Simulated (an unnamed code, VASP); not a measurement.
## Mg3Cd2Te3: VASP beside the unnamed code

```
Mg Cd Te
1.0
     4.17862    0.00000    0.00000
     0.00000    4.17862    0.00000
     0.00000    0.00000   12.77940
Mg Cd Te
3 2 3
Direct
  0.50000 0.50000 0.77349
  0.00000 0.00000 0.00000
  0.50000 0.50000 0.22651
  0.00000 0.50000 0.50000
  0.50000 0.00000 0.50000
  0.00000 0.00000 0.75917
  0.50000 0.50000 0.00000
  0.00000 0.00000 0.24083
```

Alike in both runs: functional PBE; k mesh 8 × 8 × 4; occupations gaussian, width 0.1 eV; no spin polarisation.

The unnamed code relaxed the structure, and its values are those at the end. VASP's run is a single point on that final structure, the one shown.

|  | VASP | unnamed code |
| --- | --- | --- |
| version | VASP 6.6.1 | unnamed code |
| potentials or method | VASP PAW PBE potentials, release 64 (Mg, Cd, Te) | scalar-relativistic, plane waves, PAW |
| plane-wave cutoff (eV) | 520 | 420 |
| valence electrons in the cell | 48 | 118 |

```csv
,VASP,unnamed code,unnamed code less VASP
gap on the k mesh at the Fermi level (eV),none,none,-
pressure (GPa),0.0,0.0,-0.01
```

A gap of «none» marks a metal or a gap that the smearing closes. The functional is the same, so the differences come from potentials, cutoffs and numerics. VASP's potentials hold 48 valence electrons a cell and the unnamed code's 118, so a difference there can come from the potentials and not from the codes.

Neither program's run includes spin-orbit coupling.

Time and hardware:

|  | VASP | unnamed code |
| --- | --- | --- |
| wall time | not given | 213 s |
| run on | 1 core | 1 thread |
| processor | AMD EPYC 9R45 (Zen 5) | Intel Xeon Platinum 8375C (Ice Lake) |
| launch command | `mpirun -np 1 vasp_std > vasp.out` | `dft run input.yaml --threads 1 --pin off --max-ram 2560MiB --backend cpu --events-out ev --progress --plain --runs-dir out` |

Each run was timed once on a shared host, so it is rough. The unnamed code's time covers its whole relaxation, of 6 steps. The unnamed code was a development build.
